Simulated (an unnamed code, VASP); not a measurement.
**Mg2CdSe3 in VASP and in the unnamed code**

```
Mg Cd Se
1.0
    -2.03380    2.03380    8.62866
     2.03380   -2.03380    8.62866
     2.03380    2.03380   -8.62866
Mg Cd Se
2 1 3
Direct
  0.83333 0.83333 0.00000
  0.16667 0.16667 0.00000
  0.50000 0.50000 0.00000
  0.00000 0.00000 0.00000
  0.66667 0.66667 0.00000
  0.33333 0.33333 0.00000
```

Alike in both runs: task single point; functional PBE; k mesh 6 × 6 × 6; occupations gaussian, width 0.1 eV; no spin polarisation.

```csv
,VASP,unnamed code
version,VASP 6.6.1,unnamed code
potentials or method,"VASP PAW PBE potentials, release 64 (Mg, Cd, Se)","scalar-relativistic, plane waves, PAW"
plane-wave cutoff (eV),520,420
valence electrons in the cell,34,88
```

VASP gave:

- gap on the k mesh at the Fermi level (eV): 0.58
- least direct gap on the mesh (eV): 1.00
- pressure (GPa): -4.1
- traceless stress, the component that is largest in VASP (GPa): 0.08
- rms of the force components (eV/Å): 0.088

Q: Estimate the unnamed code's values.

A: gap on the k mesh at the Fermi level (eV): 0.59; least direct gap on the mesh (eV): 1.01; pressure (GPa): -4.1; traceless stress, the component that is largest in VASP (GPa): 0.08; rms of the force components (eV/Å): 0.081.

Atom by atom the forces differ by 0.007 eV/Å (rms over components). VASP's potentials hold 34 valence electrons a cell and the unnamed code's 88, so a difference there can come from the potentials and not from the codes.

Cost of the runs:

- unnamed code: 14 s of wall time on 1 thread of an Intel Xeon Platinum 8259CL (Skylake/Cascade Lake), started by `dft run input.yaml --threads 1 --pin off --max-ram 2560MiB --backend cpu --events-out ev --progress --plain --runs-dir out`.

Each run was timed once on a host shared with other jobs, which can slow it. A time includes anything else that the run computed. The unnamed code was a development build.
